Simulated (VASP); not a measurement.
# Ga16Sb15 (a cell with a defect) in VASP: single point with r2SCAN

Aim: the single point of Ga16Sb15 (a cell with a defect) with r2SCAN.

Program: VASP 6.6.1. These are calculated values, not measurements. Logs are shortened: lines on timing, memory, paths and dates and some standing lists are left out, and cuts for length are marked.

**1. The cell of the first run**

The cell holds a defect, 31 atoms: a = 10.622 Å, b = 10.622 Å, c = 10.622 Å, α = 109.47°, β = 109.47°, γ = 109.47°.

**2. Single point, r2SCAN**

Input file POSCAR:

```
Ga16Sb15
1.0
   -6.1326088200      6.1326088200     -6.1326088200
    6.1326088200      6.1326088200      6.1326088200
    6.1326088200     -6.1326088200     -6.1326088200
Ga Sb
16 15
Direct
    0.0078031900      0.0122876700      0.1008218600
   -0.0032691600      0.2464328800      0.7536727600
   -0.0029804800      0.4976987900      0.4990100800
   -0.0058106800      0.7337496400      0.2409989400
    0.2431557400      0.0006324500      0.7537615000
    0.2458682700      0.2495111400      0.4899427200
    0.2379434400      0.4964326200      0.2425459000
    0.2471331300      0.7550455000     -0.0049980800
    0.4936994000      0.0001786000      0.4982941000
    0.4931172700      0.2433467500      0.2434857900
    0.4949074300      0.4986639800     -0.0054201800
    0.5024406100      0.7521658400      0.7465244600
    0.7300726800     -0.0023557100      0.2413283000
    0.7521498900      0.2518533400     -0.0043319500
    0.7486223600      0.5058801800      0.7461396200
    0.7496394400      0.7534392500      0.5076905300
    0.4950977100      0.2479457900      0.4939193000
   -0.0091695100      0.2247558600     -0.0032798800
   -0.0058039700      0.4956537100      0.7476088200
   -0.0075295900      0.7472347900      0.4938161800
    0.2201804800     -0.0065693800     -0.0040283300
    0.2366754200      0.2401304000      0.7351084100
    0.2446451200      0.4986802800      0.4936742300
    0.2472924400      0.7506131300      0.2422801500
    0.4933605300     -0.0019841500      0.7477478200
    0.4865582600      0.4907264300      0.2394749400
    0.4925547400      0.7439239000     -0.0110188000
    0.7443588000     -0.0037675800      0.4944166700
    0.7465352500      0.2504272600      0.2420730000
    0.7402774700      0.4963656700     -0.0112054000
    0.7655641600      0.7683579800      0.7694788300
```

Input file INCAR.step1:

```
SYSTEM = Ga16Sb15
PREC = Accurate
ENCUT = 440
ISMEAR = -1
SIGMA = 0.01
LREAL = Auto
LASPH = .TRUE.
NELM = 120
NBANDS = 162
NELECT = 280.0
GGA = PE
ALGO = Normal
EDIFF = 1E-5
LWAVE = .TRUE.
LCHARG = .FALSE.
GGA_COMPAT = .FALSE.
```

Input file INCAR.step2:

```
SYSTEM = Ga16Sb15
PREC = Accurate
ENCUT = 440
EDIFF = 1E-6
ISMEAR = -1
SIGMA = 0.01
LREAL = Auto
LASPH = .TRUE.
NELM = 120
ALGO = Normal
ISIF = 2
LWAVE = .FALSE.
LCHARG = .FALSE.
METAGGA = R2SCAN
LMIXTAU = .TRUE.
NBANDS = 162
NELECT = 280.0
ISTART = 1
GGA_COMPAT = .FALSE.
```

Input file KPOINTS:

```
Automatic mesh
0
Gamma
  1 1 1
  0.25 0.25 0.25
```

Potentials or basis: VASP PAW PBE potentials, release 64 (Ga_d, Sb).

On the command line:

```console
$ cat potpaw_PBE.64/Ga_d/POTCAR potpaw_PBE.64/Sb/POTCAR > POTCAR
$ cp INCAR.step1 INCAR
$ mpirun -np 1 vasp_std > vasp.out
$ cp INCAR.step2 INCAR
$ mpirun -np 1 vasp_std > vasp.out
```

OUTCAR:

```text
SYSTEM = Ga16Sb15
   PREC = Accurate
   ENCUT = 440
   EDIFF = 1E-6
   ISMEAR = -1
   LREAL = Auto
   LASPH = .TRUE.
   NELM = 120
   ISIF = 2
   METAGGA = R2SCAN
   NELECT = 280.0
   ISTART = 1

 ion  position               nearest neighbor table
   1  0.008  0.012  0.101-  18 2.85  21 2.86  31 3.03
   2  0.997  0.246  0.754-  22 2.64  19 2.68  18 2.69  28 2.70
   3  0.997  0.498  0.499-  23 2.65  19 2.66  29 2.67  20 2.69
   4  0.994  0.734  0.241-  24 2.63  30 2.64  20 2.65
   5  0.243  0.001  0.754-  22 2.64  21 2.69  25 2.69  20 2.71
   6  0.246  0.250  0.490-  23 2.64  17 2.64  22 2.67
   7  0.238  0.496  0.243-  23 2.64  24 2.67  26 2.67  18 2.72
   8  0.247  0.755  0.995-  21 2.64  24 2.64  27 2.67  19 2.69
   9  0.494  0.000  0.498-  17 2.64  25 2.66  24 2.66  28 2.69
  10  0.493  0.243  0.243-  17 2.64  26 2.67  29 2.67  21 2.74
  11  0.495  0.499  0.995-  27 2.63  30 2.64  26 2.66  22 2.75
  12  0.502  0.752  0.747-  25 2.64  27 2.64  31 2.66  23 2.71
  13  0.730  0.998  0.241-  29 2.63  27 2.64  28 2.65
  14  0.752  0.252  0.996-  18 2.64  29 2.64  30 2.67  25 2.69
  15  0.749  0.506  0.746-  19 2.64  30 2.64  31 2.65  17 2.70
  16  0.750  0.753  0.508-  28 2.65  20 2.65  31 2.68  26 2.81
  17  0.495  0.248  0.494-  10 2.64   6 2.64   9 2.64  15 2.70
  18  0.991  0.225  0.997-  14 2.64   2 2.69   7 2.72   1 2.85
  19  0.994  0.496  0.748-  15 2.64   3 2.66   2 2.68   8 2.69
[... 10 lines left out ...]
  30  0.740  0.496  0.989-  11 2.64   4 2.64  15 2.64  14 2.67
  31  0.766  0.768  0.769-  15 2.65  12 2.66  16 2.68   1 3.03

  LATTYP: Found a body centered cubic cell.
 ALAT       =    12.2652176400

  Lattice vectors:

 A1 = (  -6.1326088200,   6.1326088200,  -6.1326088200)
 A2 = (   6.1326088200,   6.1326088200,   6.1326088200)
 A3 = (   6.1326088200,  -6.1326088200,  -6.1326088200)

Analysis of symmetry for initial positions (statically):
=====================================================================
 Subroutine PRICEL returns:
 Original cell was already a primitive cell.

 Routine SETGRP: Setting up the symmetry group for a
 body centered cubic supercell.

 Subroutine GETGRP returns: Found  1 space group operations
 (whereof  1 operations were pure point group operations)
 out of a pool of 48 trial point group operations.

The static configuration has the point symmetry C_1 .

Analysis of symmetry for dynamics (positions and initial velocities):
=====================================================================
 Subroutine PRICEL returns:
 Original cell was already a primitive cell.

 Routine SETGRP: Setting up the symmetry group for a
 body centered cubic supercell.

 Subroutine GETGRP returns: Found  1 space group operations
 (whereof  1 operations were pure point group operations)
 out of a pool of 48 trial point group operations.

The dynamic configuration has the point symmetry C_1 .

 Subroutine INISYM returns: Found  1 space group operations
 (whereof  1 operations are pure point group operations),
 and found     1 'primitive' translations

----------------------------------------------------------------------------------------

                                     Primitive cell

  volume of cell :     922.5625

  direct lattice vectors                    reciprocal lattice vectors
    -6.132608820  6.132608820 -6.132608820     0.000000000  0.081531370 -0.081531370
     6.132608820  6.132608820  6.132608820     0.081531370  0.081531370  0.000000000
     6.132608820 -6.132608820 -6.132608820     0.081531370  0.000000000 -0.081531370

  length of vectors
    10.621990059 10.621990059 10.621990059     0.115302769  0.115302769  0.115302769

  position of ions in fractional coordinates (direct lattice)
     0.007803190  0.012287670  0.100821860
     0.996730840  0.246432880  0.753672760
     0.997019520  0.497698790  0.499010080
     0.994189320  0.733749640  0.240998940
     0.243155740  0.000632450  0.753761500
     0.245868270  0.249511140  0.489942720
[... 23 lines left out ...]
     0.740277470  0.496365670  0.988794600
     0.765564160  0.768357980  0.769478830

  ion indices of the primitive-cell ions
   primitive index   ion index
                 1           1
                 2           2
                 3           3
                 4           4
                 5           5
                 6           6
[... 23 lines left out ...]
                30          30
                31          31

----------------------------------------------------------------------------------------

 KPOINTS: Automatic mesh

Automatic generation of k-mesh.
 Grid dimensions read from file:
 generate k-points for:    1    1    1

 Generating k-lattice:

  Cartesian coordinates                     Fractional coordinates (reciprocal lattice)
     0.000000000  0.081531370 -0.081531370     1.000000000  0.000000000  0.000000000
     0.081531370  0.081531370  0.000000000     0.000000000  1.000000000  0.000000000
     0.081531370  0.000000000 -0.081531370     0.000000000  0.000000000  1.000000000

  Length of vectors
     0.115302769  0.115302769  0.115302769

  Shift w.r.t. Gamma in fractional coordinates (k-lattice)
     0.250000000  0.250000000  0.250000000

 Subroutine IBZKPT returns following result:
 ===========================================

 Found      1 irreducible k-points:

 Following reciprocal coordinates:
            Coordinates               Weight
  0.250000  0.250000  0.250000      2.000000
   k-points           NKPTS =      1   k-points in BZ     NKDIM =      1   number of bands    NBANDS=    162
   number of dos      NEDOS =    301   number of ions     NIONS =     31
   total plane-waves  NPLWV = 512000
   dimension x,y,z NGX =    80 NGY =   80 NGZ =   80
   dimension x,y,z NGXF=   160 NGYF=  160 NGZF=  160
   ions per type =              16  15
   NGX,Y,Z   is equivalent  to a cutoff of  12.52, 12.52, 12.52 a.u.
   NGXF,Y,Z  is equivalent  to a cutoff of  25.04, 25.04, 25.04 a.u.
 SYSTEM =  Ga16Sb15
   PREC   = accura    normal or accurate (medium, high low for compatibility)
   ISTART =      1    job   : 0-new  1-cont  2-samecut
   ICHARG =      0    charge: 1-file 2-atom 10-const
   ISPIN  =      1    spin polarized calculation?
   LNONCOLLINEAR =      F non collinear calculations
   LSORBIT =      F    spin-orbit coupling
   LASPH  =      T    aspherical Exc in radial PAW
   ENCUT  =  440.0 eV  32.34 Ry    5.69 a.u.  18.17 18.17 18.17*2*pi/ulx,y,z
   NELM   =    120;   NELMIN=  2; NELMDL=  0     # of ELM steps
   EDIFF  = 0.1E-05   stopping-criterion for ELM
   LREAL  =      T    real-space projection
   EDIFFG = 0.1E-04   stopping-criterion for IOM
   NSW    =      0    number of steps for IOM
   IBRION =     -1    ionic relax: 0-MD 1-quasi-New 2-CG
   NFREE  =      0    steps in history (QN), initial steepest desc. (CG)
   ISIF   =      2    stress and relaxation
   ISYM   =      2    0-nonsym 1-usesym 2-fastsym
   POTIM  = 0.5000    time-step for ionic-motion
   TEBEG  =    0.0;   TEEND  =   0.0 temperature during run
   PSTRESS=    0.0 pullay stress
   NELECT =     280.0000    total number of electrons
   NUPDOWN=      -1.0000    fix difference up-down
   EMIN   =  10.00;   EMAX   =-10.00  energy-range for DOS
   EFERMI =   0.00;   METHOD = LEGACY
   ISMEAR =    -1;   SIGMA  =   0.01  broadening in eV -4-tet -1-fermi 0-gaus
   EFERMI_NEDOS =   21; number of points for ismear=-14 and -15
   IALGO  =     38    algorithm
   IMIX   =      4    mixing-type and parameters
     AMIX     =   0.40;   BMIX     =  1.00
     AMIX_MAG =   1.60;   BMIX_MAG =  1.00
  volume/ion in A,a.u.               =      29.76       200.83
  Fermi-wavevector in a.u.,A,eV,Ry     =   1.100176  2.079032 16.468324  1.210388
  Thomas-Fermi vector in A             =   2.236583
   LORBIT       =      0    0 simple, 1 ext, 2 COOP (PROOUT), +10 PAW based schemes
   METAGGA = R2SCAN    functional components
   LHFCALC =     F    Hartree Fock is set to
   AEXX    =    0.0000 exact exchange contribution
   IVDW    =     0    specifies the selected vdW correction
   LEPSILON=     F    determine dielectric tensor
   LRPA    =     F    only Hartree local field effects (RPA)
 non-spin polarized calculation
  energy-cutoff  :      440.00
  volume of cell :      922.56
 maximum number of plane-waves:     19368
 NGX is ok and might be reduce to    72
   NGX = 37   NGY = 37   NGZ = 37

 number of electron     280.0000010 magnetization

 Free energy of the ion-electron system (eV)
  ---------------------------------------------------
  ext. energy  EPLUGINS =         0.00000000
  ---------------------------------------------------
  free energy    TOTEN  =      -582.83157715 eV

  energy without entropy =     -582.83011462  energy(sigma->0) =     -582.83084588

 E-fermi :   3.7317     XC(G=0):  -9.4524

 val. band max:        3.6804431938   @ k =   0.2500   0.2500   0.2500
 cond. band min:       3.7828203530   @ k =   0.2500   0.2500   0.2500
 fundamental gap:      0.1023771592
 Fermi energy:         3.7316544671

 k-point     1 :       0.2500    0.2500    0.2500
  band No.  band energies     occupation
      1     -11.5281      2.00000
      2     -11.5272      2.00000
      3     -11.5037      2.00000
      4     -11.5031      2.00000
      5     -11.5009      2.00000
      6     -11.4994      2.00000
[... 144 lines left out ...]
    151       6.1033      0.00000
    152       6.1622      0.00000
 [bands above 152 left out]

------------------------ aborting loop because EDIFF is reached ----------------------------------------

  FORCE on cell =-STRESS in cart. coord.  units (eV):
  Direction    XX          YY          ZZ          XY          YZ          ZX
  --------------------------------------------------------------------------------------
  -------------------------------------------------------------------------------------
  Total      -29.6528626    -35.5073528    -30.3045546     -2.8767223      3.4634809      3.0347311
  in kB      -51.4969403    -61.6641992    -52.6287077     -4.9958885      6.0148887      5.2702961
  external PRESSURE =     -55.2632824 kB  Pullay stress =       0.0000000 kB

 VOLUME and BASIS-vectors are now :
 -----------------------------------------------------------------------------
  energy-cutoff  :      440.00
  volume of cell :      922.56
      direct lattice vectors                 reciprocal lattice vectors
    -6.132608820  6.132608820 -6.132608820     0.000000000  0.081531370 -0.081531370
     6.132608820  6.132608820  6.132608820     0.081531370  0.081531370  0.000000000
     6.132608820 -6.132608820 -6.132608820     0.081531370  0.000000000 -0.081531370

 POSITION                                       TOTAL-FORCE (eV/Angst)
 -----------------------------------------------------------------------------------
      0.64580     -0.49509     -0.59080        -0.095889      0.157767      0.105225
      0.02070      3.00186     -9.22326        -0.029502      0.008017     -0.004725
     -0.00191      6.10629     -6.12237        -0.005372      0.009529     -0.000933
     -0.11922      9.11882     -3.07513        -0.095918     -0.096964     -0.092083
      3.13522     -3.12747     -6.10982         0.009854     -0.002283      0.012867
      3.02697      0.03334     -2.98229         0.079553      0.093571     -0.073465
[... 23 lines left out ...]
      4.56807      1.51996     -7.55971         0.023377      0.024912     -0.005342
      4.73605      4.68803     -4.70178        -0.077992     -0.122129      0.076821
 -----------------------------------------------------------------------------------
    total drift:                                0.009660      0.020529     -0.010265

  FREE ENERGIE OF THE ION-ELECTRON SYSTEM (eV)
  ---------------------------------------------------
  free  energy   TOTEN  =      -582.8315771488 eV

  energy  without entropy=     -582.8301146199  energy(sigma->0) =     -582.83084588
```

Wall time 32 min (1 thread of Oxide Virtual Turin-like, shared host); peak memory 1.1 GiB.

What came out:

```
Free energy   : -582.8316 eV
Largest force : 0.213 eV/Å
```

Forces on the atoms (eV/Å):
```
Ga  -0.096  0.158  0.105
Ga  -0.030  0.008 -0.005
Ga  -0.005  0.010 -0.001
Ga  -0.096 -0.097 -0.092
Ga   0.010 -0.002  0.013
Ga   0.080  0.094 -0.073
Ga   0.015  0.003 -0.044
Ga   0.009 -0.017 -0.003
Ga   0.010 -0.006 -0.007
Ga   0.038  0.009 -0.015
Ga   0.007  0.017  0.010
Ga   0.027 -0.006  0.002
Ga   0.097 -0.097  0.098
Ga  -0.002 -0.033 -0.003
Ga   0.007  0.002 -0.035
Ga   0.015  0.052 -0.020
Sb  -0.017 -0.010  0.028
Sb   0.115  0.013  0.051
Sb   0.007  0.008  0.011
Sb  -0.007  0.008  0.011
Sb  -0.048  0.028 -0.108
Sb  -0.008 -0.022  0.004
Sb  -0.030 -0.009  0.010
Sb   0.012 -0.011  0.025
Sb  -0.012  0.003 -0.008
Sb  -0.022 -0.019  0.009
Sb   0.013  0.018 -0.020
Sb  -0.017  0.007  0.004
Sb  -0.020 -0.008 -0.019
Sb   0.023  0.025 -0.005
Sb  -0.078 -0.122  0.077
```

Caveat: the k points lie up to 0.72 Å⁻¹ apart; the cell carries a net charge on a neutralising background, which shifts energy and pressure; the cell is charged against a uniform background, so pressure and absolute levels hang on convention; the PAW data sets were made with another functional, which shifts forces and pressure a little; spin-orbit coupling is left out, which moves the levels of the heavy elements.
